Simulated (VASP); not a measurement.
# TiCo2 (I4_1/amd) in VASP: a series of runs

TiCo2 is run at these levels: PBEsol; tasks: single point.

Everything below comes from runs of VASP 6.6.1. Logs are shortened: lines on timing, memory, paths and dates and some standing lists are left out, and cuts for length are marked.

**1. The cell of the first run**

Symmetry: I4_1/amd, No. 141, tetragonal system. Conventional cell: a = 4.448 Å, b = 4.448 Å, c = 7.077 Å, α = 90.00°, β = 90.00°, γ = 90.00°. Within 3.5 Å of Ti (site symmetry -4m2) lie 12 Co at 2.64 to 2.88 Å and 4 Ti at 2.84 Å. Within 2.9 Å of Co (site symmetry 2/m) lie 6 Co at 2.22 to 2.37 Å and 6 Ti at 2.64 to 2.88 Å.

**2. Single point, PBEsol (strain -0.040 along x and y, +0.080 along z)**

Contents of INCAR:

```
PREC = Accurate
ENCUT = 520
EDIFF = 1E-6
ISMEAR = 0
SIGMA = 0.15
LREAL = False
LASPH = True
NELM = 60
ALGO = Fast
ISIF = 2
LWAVE = False
LCHARG = False
GGA = PS
NBANDS = 39
```

Contents of KPOINTS:

```
Automatic mesh
0
Gamma
  12 12 12
```

Contents of POSCAR:

```
TiCo2
1.0
    0.0000000000      3.1452655868      3.5384237852
    3.1452655868      0.0000000000      3.5384237852
    3.1452655868      3.1452655868      0.0000000000
Ti Co
2 4
Direct
    0.5000000000      0.5000000000      0.5000000000
    0.7500000000      0.7500000000      0.7500000000
    0.1250000000      0.1250000000      0.1250000000
    0.6250000000      0.1250000000      0.1250000000
    0.1250000000      0.1250000000      0.6250000000
    0.1250000000      0.6250000000      0.1250000000
```

Potentials or basis: VASP PAW PBE potentials, release 64 (Ti_sv, Co).

Started as:

```console
> cat potpaw_PBE.64/Ti_sv/POTCAR potpaw_PBE.64/Co/POTCAR > POTCAR
> mpirun -np 1 vasp_std > vasp.out
```

OUTCAR:

```text
PREC = Accurate
   ENCUT = 520
   EDIFF = 1E-6
   ISMEAR = 0
   LREAL = False
   LASPH = True
   NELM = 60
   ISIF = 2
   GGA = PS

 ion  position               nearest neighbor table
   1  0.500  0.500  0.500-   3 2.64   5 2.64   3 2.64   5 2.64   4 2.64   6 2.64   4 2.64   6 2.64
                             2 2.84   2 2.84   2 2.84   2 2.84   4 2.88   6 2.88   5 2.88   3 2.88
   2  0.750  0.750  0.750-   4 2.64   6 2.64   3 2.64   5 2.64   3 2.64   5 2.64   4 2.64   6 2.64
                             1 2.84   1 2.84   1 2.84   1 2.84   4 2.88   6 2.88   5 2.88   3 2.88
   3  0.125  0.125  0.125-   5 2.22   5 2.22   6 2.37   4 2.37   6 2.37   4 2.37   1 2.64   2 2.64
                             1 2.64   2 2.64   1 2.88   2 2.88
   4  0.625  0.125  0.125-   6 2.22   6 2.22   3 2.37   3 2.37   5 2.37   5 2.37   1 2.64   2 2.64
                             1 2.64   2 2.64   2 2.88   1 2.88
   5  0.125  0.125  0.625-   3 2.22   3 2.22   4 2.37   6 2.37   6 2.37   4 2.37   1 2.64   2 2.64
                             1 2.64   2 2.64   1 2.88   2 2.88
   6  0.125  0.625  0.125-   4 2.22   4 2.22   3 2.37   3 2.37   5 2.37   5 2.37   1 2.64   2 2.64
                             1 2.64   2 2.64   1 2.88   2 2.88

  LATTYP: Found a body centered tetragonal cell.
 ALAT       =     4.4480772501
 C/A-ratio  =     1.5909902577

  Lattice vectors:

 A1 = (  -3.1452655868,   0.0000000000,   3.5384237852)
 A2 = (   3.1452655868,   0.0000000000,   3.5384237852)
 A3 = (   0.0000000000,   3.1452655868,  -3.5384237852)

Analysis of symmetry for initial positions (statically):
=====================================================================
 Subroutine PRICEL returns:
 Original cell was already a primitive cell.

 Routine SETGRP: Setting up the symmetry group for a
 body centered tetragonal supercell.

 Subroutine GETGRP returns: Found 16 space group operations
 (whereof  8 operations were pure point group operations)
 out of a pool of 16 trial point group operations.

The static configuration has the point symmetry D_2d.
 The point group associated with its full space group is D_4h.

Analysis of symmetry for dynamics (positions and initial velocities):
=====================================================================
 Subroutine PRICEL returns:
 Original cell was already a primitive cell.

 Routine SETGRP: Setting up the symmetry group for a
 body centered tetragonal supercell.

 Subroutine GETGRP returns: Found 16 space group operations
 (whereof  8 operations were pure point group operations)
 out of a pool of 16 trial point group operations.

The dynamic configuration has the point symmetry D_2d.
 The point group associated with its full space group is D_4h.

 Subroutine INISYM returns: Found 16 space group operations
 (whereof  8 operations are pure point group operations),
 and found     1 'primitive' translations

----------------------------------------------------------------------------------------

                                     Primitive cell

  volume of cell :      70.0091

  direct lattice vectors                    reciprocal lattice vectors
     0.000000000  3.145265587  3.538423785    -0.158969087  0.158969087  0.141305855
     3.145265587  0.000000000  3.538423785     0.158969087 -0.158969087  0.141305855
     3.145265587  3.145265587  0.000000000     0.158969087  0.158969087 -0.141305855

  length of vectors
     4.734251630  4.734251630  4.448077250     0.265536601  0.265536601  0.265536601

  position of ions in fractional coordinates (direct lattice)
     0.500000000  0.500000000  0.500000000
     0.750000000  0.750000000  0.750000000
     0.125000000  0.125000000  0.125000000
     0.625000000  0.125000000  0.125000000
     0.125000000  0.125000000  0.625000000
     0.125000000  0.625000000  0.125000000

  ion indices of the primitive-cell ions
   primitive index   ion index
                 1           1
                 2           2
                 3           3
                 4           4
                 5           5
                 6           6

----------------------------------------------------------------------------------------

 KPOINTS: Automatic mesh

Automatic generation of k-mesh.
 Grid dimensions read from file:
 generate k-points for:   12   12   12

 Generating k-lattice:

  Cartesian coordinates                     Fractional coordinates (reciprocal lattice)
    -0.013247424  0.013247424  0.011775488     0.083333333  0.000000000  0.000000000
     0.013247424 -0.013247424  0.011775488     0.000000000  0.083333333  0.000000000
     0.013247424  0.013247424 -0.011775488     0.000000000  0.000000000  0.083333333

  Length of vectors
     0.022128050  0.022128050  0.022128050

  Shift w.r.t. Gamma in fractional coordinates (k-lattice)
     0.000000000  0.000000000  0.000000000

 Subroutine IBZKPT returns following result:
 ===========================================

 Found    163 irreducible k-points:

 Following reciprocal coordinates:
            Coordinates               Weight
  0.000000  0.000000  0.000000      1.000000
  0.083333 -0.000000  0.000000      8.000000
  0.166667  0.000000  0.000000      8.000000
  0.250000  0.000000  0.000000      8.000000
  0.333333  0.000000  0.000000      8.000000
  0.416667  0.000000  0.000000      8.000000
[... 16 lines left out ...]
  0.500000  0.166667  0.000000      8.000000
 -0.416667  0.166667  0.000000      8.000000
 [... further k-points ...]
   k-points           NKPTS =    163   k-points in BZ     NKDIM =    163   number of bands    NBANDS=     39
   number of dos      NEDOS =    301   number of ions     NIONS =      6
   total plane-waves  NPLWV =  46656
   dimension x,y,z NGX =    36 NGY =   36 NGZ =   36
   dimension x,y,z NGXF=    72 NGYF=   72 NGZF=   72
   ions per type =               2   4
   NGX,Y,Z   is equivalent  to a cutoff of  12.64, 12.64, 13.45 a.u.
   NGXF,Y,Z  is equivalent  to a cutoff of  25.28, 25.28, 26.91 a.u.
 SYSTEM =  unknown system
   PREC   = accura    normal or accurate (medium, high low for compatibility)
   ISTART =      0    job   : 0-new  1-cont  2-samecut
   ICHARG =      2    charge: 1-file 2-atom 10-const
   ISPIN  =      1    spin polarized calculation?
   LNONCOLLINEAR =      F non collinear calculations
   LSORBIT =      F    spin-orbit coupling
   LASPH  =      T    aspherical Exc in radial PAW
   ENCUT  =  520.0 eV  38.22 Ry    6.18 a.u.   8.80  8.80  8.27*2*pi/ulx,y,z
   NELM   =     60;   NELMIN=  2; NELMDL= -5     # of ELM steps
   EDIFF  = 0.1E-05   stopping-criterion for ELM
   LREAL  =      F    real-space projection
   EDIFFG = 0.1E-04   stopping-criterion for IOM
   NSW    =      0    number of steps for IOM
   IBRION =     -1    ionic relax: 0-MD 1-quasi-New 2-CG
   NFREE  =      0    steps in history (QN), initial steepest desc. (CG)
   ISIF   =      2    stress and relaxation
   ISYM   =      2    0-nonsym 1-usesym 2-fastsym
   POTIM  = 0.5000    time-step for ionic-motion
   TEBEG  =    0.0;   TEEND  =   0.0 temperature during run
   PSTRESS=    0.0 pullay stress
   NELECT =      60.0000    total number of electrons
   NUPDOWN=      -1.0000    fix difference up-down
   EMIN   =  10.00;   EMAX   =-10.00  energy-range for DOS
   EFERMI =   0.00;   METHOD = LEGACY
   ISMEAR =     0;   SIGMA  =   0.15  broadening in eV -4-tet -1-fermi 0-gaus
   EFERMI_NEDOS =   21; number of points for ismear=-14 and -15
   IALGO  =     68    algorithm
   IMIX   =      4    mixing-type and parameters
     AMIX     =   0.40;   BMIX     =  1.00
     AMIX_MAG =   1.60;   BMIX_MAG =  1.00
  volume/ion in A,a.u.               =      11.67        78.74
  Fermi-wavevector in a.u.,A,eV,Ry     =   1.555036  2.938592 32.900746  2.418137
  Thomas-Fermi vector in A             =   2.659035
   LORBIT       =      0    0 simple, 1 ext, 2 COOP (PROOUT), +10 PAW based schemes
   GGA     = PS    functional components
   LHFCALC =     F    Hartree Fock is set to
   AEXX    =    0.0000 exact exchange contribution
   IVDW    =     0    specifies the selected vdW correction
   LEPSILON=     F    determine dielectric tensor
   LRPA    =     F    only Hartree local field effects (RPA)
 non-spin polarized calculation
 RMM-DIIS sequential band-by-band and
 Gauss-broadening in eV      SIGMA  =   0.15
  energy-cutoff  :      520.00
  volume of cell :       70.01
 maximum number of plane-waves:      1910
   NGX = 17   NGY = 17   NGZ = 17

 number of electron      59.9999996 magnetization

 Free energy of the ion-electron system (eV)
  ---------------------------------------------------
  ext. energy  EPLUGINS =         0.00000000
  ---------------------------------------------------
  free energy    TOTEN  =       -49.38870883 eV

  energy without entropy =      -49.28802265  energy(sigma->0) =      -49.33836574

 E-fermi :  10.7094     XC(G=0): -13.3444

 val. band max:       10.7092150438   @ k =  -0.2500   0.1667   0.0833
 cond. band min:      10.7121158470   @ k =   0.1667   0.0000   0.1667
 fundamental gap:      0.0029008032
 Fermi energy:        10.7093581424

 k-point     1 :       0.0000    0.0000    0.0000
  band No.  band energies     occupation
      1     -46.1395      2.00000
      2     -46.0312      2.00000
      3     -22.6158      2.00000
      4     -22.5348      2.00000
      5     -22.5348      2.00000
      6     -22.3365      2.00000
[... 31 lines left out ...]
     38      12.3266      0.00000
     39      13.2949      0.00000

 k-point     2 :       0.0833   -0.0000    0.0000
  band No.  band energies     occupation
      1     -46.1380      2.00000
      2     -46.0326      2.00000
      3     -22.6155      2.00000
      4     -22.5365      2.00000
      5     -22.5363      2.00000
      6     -22.3357      2.00000
[... 913 lines left out ...]
     38      12.5551      0.00000
     39      13.3269      0.00000

 k-point    24 :      -0.4167    0.1667    0.0000
  band No.  band energies     occupation
      1     -46.1075      2.00000
      2     -46.0628      2.00000
      3     -22.6235      2.00000
      4     -22.5611      2.00000
      5     -22.5390      2.00000
      6     -22.3745      2.00000
[... 31 lines left out ...]
     38      12.4614      0.00000
     39      13.0641      0.00000

 [... further k-points ...]

------------------------ aborting loop because EDIFF is reached ----------------------------------------

  FORCE on cell =-STRESS in cart. coord.  units (eV):
  Direction    XX          YY          ZZ          XY          YZ          ZX
  --------------------------------------------------------------------------------------
  -------------------------------------------------------------------------------------
  Total        4.1186278      4.1186278     -5.3902761      0.0000000      0.0000000     -0.0000000
  in kB       94.2559208     94.2559208   -123.3579401      0.0000000      0.0000000     -0.0000000
  external PRESSURE =      21.7179672 kB  Pullay stress =       0.0000000 kB

 VOLUME and BASIS-vectors are now :
 -----------------------------------------------------------------------------
  energy-cutoff  :      520.00
  volume of cell :       70.01
      direct lattice vectors                 reciprocal lattice vectors
     0.000000000  3.145265587  3.538423785    -0.158969087  0.158969087  0.141305855
     3.145265587  0.000000000  3.538423785     0.158969087 -0.158969087  0.141305855
     3.145265587  3.145265587  0.000000000     0.158969087  0.158969087 -0.141305855

 POSITION                                       TOTAL-FORCE (eV/Angst)
 -----------------------------------------------------------------------------------
      3.14527      3.14527      3.53842         0.000000      0.000000      0.000000
      4.71790      4.71790      5.30764        -0.000000     -0.000000     -0.000000
      0.78632      0.78632      0.88461        -0.000000      0.000000     -0.000000
      0.78632      2.35895      2.65382        -0.000000      0.000000     -0.000000
      2.35895      2.35895      0.88461        -0.000000      0.000000      0.000000
      2.35895      0.78632      2.65382        -0.000000      0.000000      0.000000
 -----------------------------------------------------------------------------------
    total drift:                                0.000000      0.000000      0.000000

  FREE ENERGIE OF THE ION-ELECTRON SYSTEM (eV)
  ---------------------------------------------------
  free  energy   TOTEN  =       -49.3887088315 eV

  energy  without entropy=      -49.2880226490  energy(sigma->0) =      -49.33836574
```

Wall time 8.7 min (1 thread of Intel Xeon 6975P-C (Granite Rapids), shared host); peak memory 0.47 GiB.

Results:

```yaml
Free_energy: -49.3887 eV
Pressure: 2.2 GPa
Band_gap_on_the_k_mesh: zero (bands 30 and 31 overlap by 0.59 eV)
```

Caveat: the cell differs from its parent crystal (strain -0.040 along x and y, +0.080 along z); the stress differs along the axes, from -12 to 9 GPa; the PAW data sets were made with another functional, which shifts forces and pressure a little; the run has no spin polarisation. Spin polarisation is off, so any magnetic state and its effect on volume and gap are missing.

**3. Single point, PBEsol (strain +0.040 along x and y, -0.080 along z)**

Contents of INCAR:

```
SYSTEM = TiCo2
ALGO = Fast
EDIFF = 1E-6
ENCUT = 520
GGA = PS
ISIF = 2
ISMEAR = 0
LASPH = .TRUE.
LCHARG = .FALSE.
LREAL = .FALSE.
LWAVE = .FALSE.
NBANDS = 39
NELM = 100
PREC = Accurate
SIGMA = 0.15
```

Contents of KPOINTS:

```
k-points
0
G
  12 12 12
  0 0 0
```

POSCAR, as its differences from that of step 2:

```diff
@@ -2,5 +2,5 @@
 1.0
-    0.0000000000      3.1452655868      3.5384237852
-    3.1452655868      0.0000000000      3.5384237852
-    3.1452655868      3.1452655868      0.0000000000
+    0.0000000000      3.4073710524      3.0142128540
+    3.4073710524      0.0000000000      3.0142128540
+    3.4073710524      3.4073710524      0.0000000000
 Ti Co
```

Potentials or basis: VASP PAW PBE potentials, release 64 (Ti_sv, Co).

Started as:

```console
> cat potpaw_PBE.64/Ti_sv/POTCAR potpaw_PBE.64/Co/POTCAR > POTCAR
> mpirun -np 1 vasp_std > vasp.out
```

OUTCAR:

```text
SYSTEM = TiCo2
   EDIFF = 1E-6
   ENCUT = 520
   GGA = PS
   ISIF = 2
   ISMEAR = 0
   LASPH = .TRUE.
   LREAL = .FALSE.
   NELM = 100
   PREC = Accurate

 ion  position               nearest neighbor table
   1  0.500  0.500  0.500-   6 2.56   4 2.56   3 2.56   5 2.56   5 2.80   5 2.80   3 2.80   4 2.80
                             6 2.80   4 2.80   3 2.80   6 2.80   2 2.84   2 2.84   2 2.84   2 2.84
   2  0.750  0.750  0.750-   5 2.56   3 2.56   4 2.56   6 2.56   4 2.80   6 2.80   3 2.80   6 2.80
[... 1228 lines left out ...]
  -------------------------------------------------------------------------------------
  Total       -1.8533067     -1.8533067      6.4647258      0.0000000      0.0000000      0.0000000
  in kB      -42.4243410    -42.4243410    147.9850762      0.0000000      0.0000000      0.0000000
  external PRESSURE =      21.0454647 kB  Pullay stress =       0.0000000 kB

 VOLUME and BASIS-vectors are now :
 -----------------------------------------------------------------------------
  energy-cutoff  :      520.00
  volume of cell :       69.99
      direct lattice vectors                 reciprocal lattice vectors
     0.000000000  3.407371052  3.014212854    -0.146740696  0.146740696  0.165880787
     3.407371052  0.000000000  3.014212854     0.146740696 -0.146740696  0.165880787
     3.407371052  3.407371052  0.000000000     0.146740696  0.146740696 -0.165880787

 POSITION                                       TOTAL-FORCE (eV/Angst)
 -----------------------------------------------------------------------------------
      3.40737      3.40737      3.01421        -0.000000      0.000000     -0.000000
      5.11106      5.11106      4.52132         0.000000     -0.000000      0.000000
      0.85184      0.85184      0.75355        -0.000000      0.000000     -0.000000
      0.85184      2.55553      2.26066        -0.000000      0.000000     -0.000000
      2.55553      2.55553      0.75355        -0.000000      0.000000     -0.000000
      2.55553      0.85184      2.26066        -0.000000      0.000000     -0.000000
 -----------------------------------------------------------------------------------
    total drift:                                0.000000      0.000000      0.000000

  FREE ENERGIE OF THE ION-ELECTRON SYSTEM (eV)
  ---------------------------------------------------
  free  energy   TOTEN  =       -49.3962162158 eV

  energy  without entropy=      -49.2981354336  energy(sigma->0) =      -49.34717582
```

OSZICAR:

```text
N       E                     dE             d eps       ncg     rms          rms(c)
DAV:   1     0.592723113648E+03    0.59272E+03   -0.27590E+04 12714   0.207E+03
DAV:   2     0.119015449010E+02   -0.58082E+03   -0.56348E+03 12714   0.503E+02
DAV:   3    -0.513339436871E+02   -0.63235E+02   -0.60429E+02 18012   0.177E+02
[... 26 lines left out ...]
RMM:  30    -0.493962141741E+02   -0.68994E-06   -0.12670E-05 11617   0.175E-02    0.135E-03
RMM:  31    -0.493962147599E+02   -0.58576E-06   -0.11571E-05 11682   0.172E-02    0.131E-03
RMM:  32    -0.493962153137E+02   -0.55382E-06   -0.11305E-05 11268   0.167E-02    0.118E-03
RMM:  33    -0.493962157995E+02   -0.48579E-06   -0.10648E-05 10650   0.162E-02    0.119E-03
RMM:  34    -0.493962162158E+02   -0.41633E-06   -0.98926E-06  9971   0.156E-02
   1 F= -.49396216E+02 E0= -.49347176E+02  d E =-.980808E-01
```

stdout:

```text
POSCAR found type information on POSCAR TiCo
 POSCAR found :  2 types and       6 ions
 scaLAPACK will be used
 -----------------------------------------------------------------------------
|                                                                             |
|                                                                             |
[... 26 lines left out ...]
WARNING in EDDRMM: call to ZHEGV failed, returncode =   8  4     10
WARNING in EDDRMM: call to ZHEGV failed, returncode =   6  3     37
WARNING in EDDRMM: call to ZHEGV failed, returncode =   6  3      9
WARNING in EDDRMM: call to ZHEGV failed, returncode =   6  3     36
WARNING in EDDRMM: call to ZHEGV failed, returncode =   6  3     34
WARNING in EDDRMM: call to ZHEGV failed, returncode =   8  4     36
WARNING in EDDRMM: call to ZHEGV failed, returncode =   8  4     35
WARNING in EDDRMM: call to ZHEGV failed, returncode =   6  3     17
```

Wall time 9.2 min (1 thread of Intel Xeon 6975P-C (Granite Rapids), shared host); peak memory 0.47 GiB.

Results:

* Free energy: -49.3962 eV
* Pressure: 2.1 GPa
* Band gap on the k mesh: zero (bands 30 and 31 overlap by 0.57 eV)

Stress tensor (GPa, compression positive):
```
-4.24  0.00  0.00
 0.00 -4.24  0.00
 0.00  0.00 14.80
```

Levels at points of the mesh, in eV from the Fermi level:
```
           k point  band 27  band 28  band 29  band 30  band 31  band 32  band 33  band 34
(0.00, 0.00, 0.00)    -0.60    -0.52    -0.47    -0.39    -0.39     0.68     0.68     0.89
(0.50, 0.00, 0.00)    -0.48    -0.43    -0.29     0.02     0.13     0.48     0.62     0.75
(0.50, 0.50, 0.00)    -0.88    -0.88    -0.77    -0.77     0.12     0.12     1.03     1.03
(0.50, 0.00, 0.50)    -0.54    -0.54    -0.46    -0.46     0.01     0.01     0.79     0.79
```

Caveat: the cell differs from its parent crystal (strain +0.040 along x and y, -0.080 along z); the stress differs along the axes, from -4 to 15 GPa; the PAW data sets were made with another functional, which shifts forces and pressure a little; the run has no spin polarisation. Spin polarisation is off, so any magnetic state and its effect on volume and gap are missing.
